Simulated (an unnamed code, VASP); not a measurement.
ZnSe in VASP and in the unnamed code

The input INCAR:

```
SYSTEM = ZnSe
ALGO = Normal
EDIFF = 1E-6
ENCUT = 500
GGA_COMPAT = .FALSE.
ISIF = 2
ISMEAR = -1
LASPH = .TRUE.
LCHARG = .FALSE.
LREAL = .FALSE.
LWAVE = .FALSE.
NBANDS = 16
NELM = 120
PREC = Accurate
SIGMA = 0.08
```

File KPOINTS:

```
k-points
0
G
  11 11 11
  0 0 0
```

File POSCAR:

```
ZnSe
1.0
    0.0000000000      2.4951585715      2.4951585715
    2.4951585715      0.0000000000      2.4951585715
    2.4951585715      2.4951585715      0.0000000000
Zn Se
1 1
Direct
    0.0000000000      0.0000000000      0.0000000000
    0.2500000000      0.2500000000      0.2500000000
```

Input for the unnamed code:

```yaml
crystal:
  lattice:
    - [0.0, 2.4951585715, 2.4951585715]
    - [2.4951585715, 0.0, 2.4951585715]
    - [2.4951585715, 2.4951585715, 0.0]
  atoms:
    - { symbol: Zn, position: [0.0, 0.0, 0.0] }
    - { symbol: Se, position: [0.25, 0.25, 0.25] }
kpoints:
  mp_grid: { grid: [11, 11, 11] }
scf:
  occupations: { method: fermi_dirac, width: 0.08 }
hamiltonian:
  xc: lda
  pseudopotentials: { kind: all_electron, lapw: { basis_error: 0.001 } }
output:
  forces: true
  stress: true
  eigenvalues: true
  populations: true
```

Change from the starting cell: volume scaled by 0.72, LAPW.

Alike in both runs: task single point; functional LDA; k mesh 11 × 11 × 11; occupations fermi-dirac, width 0.08 eV; no spin polarisation.

|  | VASP | unnamed code |
| --- | --- | --- |
| version | VASP 6.6.1 | unnamed code |
| potentials or method | VASP PAW LDA potentials, release 64 (Zn, Se), cutoff 500 eV | all-electron LAPW, scalar-relativistic |

```tsv
	VASP	unnamed code	unnamed code less VASP
pressure (GPa)	50.9	49.6	-1.31
```

LDA's correlation is that of Perdew and Zunger in VASP and of Perdew and Wang (1992) in the unnamed code. Both programs put the cell under a high pressure, so it lies far from rest at this level. The unnamed code ran all-electron here, and VASP with PAW potentials.

Run times:

|  | VASP | unnamed code |
| --- | --- | --- |
| wall time | not given | 33 s |
| run on | 1 core | 1 thread |
| processor | Intel Xeon 8259CL | Arm Neoverse V2 |
| launch command | `mpirun -np 1 vasp_std > vasp.out` | `dft run input.yaml --threads 1 --pin off --max-ram 2048MiB --backend cpu --events-out ev --progress --plain --runs-dir out` |

Each run was timed once on a host shared with other jobs, which can slow it. A time includes anything else that the run computed. The unnamed code was a development build. These times show the scale of the cost.
